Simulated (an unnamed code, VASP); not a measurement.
# One calculation of Zr, two programs

Contents of INCAR:

```
  PREC = Accurate
  ENCUT = 520
  EDIFF = 1E-6
  ISMEAR = -1
  SIGMA = 0.1
  LREAL = False
  LASPH = True
  NELM = 60
  ALGO = Normal
  ISIF = 2
  LWAVE = False
  LCHARG = True
  GGA = CA
  LELF = True
  LVHAR = True
  NBANDS = 19
```

KPOINTS

```
regular mesh
0
Gamma
  10 10 10
```

File POSCAR:

```
Zr
1.0
    0.0000000000      3.1057181033      3.1057181033
    3.1057181033      0.0000000000      3.1057181033
    3.1057181033      3.1057181033      0.0000000000
Zr
2
Direct
    0.1250000000      0.1250000000      0.1250000000
    0.8750000000      0.8750000000      0.8750000000
```

Input for the unnamed code:

```yaml
crystal:
  lattice:
    - [0.0, 3.1057181033, 3.1057181033]
    - [3.1057181033, 0.0, 3.1057181033]
    - [3.1057181033, 3.1057181033, 0.0]
  atoms:
    - { symbol: Zr, position: [0.125, 0.125, 0.125] }
    - { symbol: Zr, position: [0.875, 0.875, 0.875] }
hamiltonian:
  xc: lda
  pseudopotentials:
    kind: paw
    paw:
      Zr: "pseudopotentials/Zr.paw"
basis:
  ecutwfc: 420
  fft_grid_basis: typed
kpoints:
  mp_grid: { grid: [10, 10, 10], shift: [0, 0, 0] }
magnetization:
  spin_polarized: false
scf:
  occupations: { method: fermi_dirac, width: 0.1 }
  lower_state_search: "off"
output:
  stress: true
  write_density: true
  write_potential: true
  elf: true
  volumetric_format: npy
```

Alike in both runs: task single point; functional LDA; k mesh 10 × 10 × 10; occupations fermi-dirac, width 0.1 eV; no spin polarisation.

|  | VASP | unnamed code |
| --- | --- | --- |
| version | VASP 6.6.1 | unnamed code |
| potentials or method | VASP PAW LDA potentials, release 64 (Zr_sv), cutoff 520 eV | plane waves (420 eV) with PAW, scalar-relativistic |
| valence electrons in the cell | 24 | 24 |

```csv
,VASP,unnamed code,unnamed code less VASP
pressure (GPa),-2.7,-2.8,-0.04
```

LDA's correlation is that of Perdew and Zunger in VASP and of Perdew and Wang (1992) in the unnamed code.
